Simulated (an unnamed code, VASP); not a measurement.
**YbSn2Ru2 in VASP and in the unnamed code**

```
Sn Ru Yb
1.0
     0.00000    4.47506    0.00000
     4.47506    0.00000    0.00000
     2.23753    2.23753   -5.19748
Sn Ru Yb
2 2 1
Cartesian
  2.2375 2.2375 -1.2994
  4.4751 4.4751 -3.8981
  2.2375 4.4751 -2.5987
  4.4751 2.2375 -2.5987
  0.0000 0.0000 0.0000
```

Alike in both runs: task single point; functional PBE; k mesh 6 × 6 × 6; no spin polarisation.

|  | VASP | unnamed code |
| --- | --- | --- |
| version | VASP 6.6.1 | unnamed code |
| potentials or method | VASP PAW PBE potentials, release 64 (Sn_d, Ru_pv, Yb), cutoff 600 eV | PAW plane waves |
| occupations | fermi-dirac, width 0.1 eV | fermi-dirac |
| valence electrons in the cell | 80 | 84 |

VASP gave:

```
pressure (GPa)                                                : 4.7
traceless stress, the component that is largest in VASP (GPa) : 5.08
rms of the force components (eV/Å)                            : 0.606
```

Which values does the unnamed code return?

Pressure (GPa): 5.3; traceless stress, the component that is largest in VASP (GPa): 5.10; rms of the force components (eV/Å): 0.608.

Atom by atom the forces differ by 0.002 eV/Å (rms over components). VASP's potentials hold 80 valence electrons a cell and the unnamed code's 84, so a difference there can come from the potentials and not from the codes.

Spin-orbit coupling is off throughout.
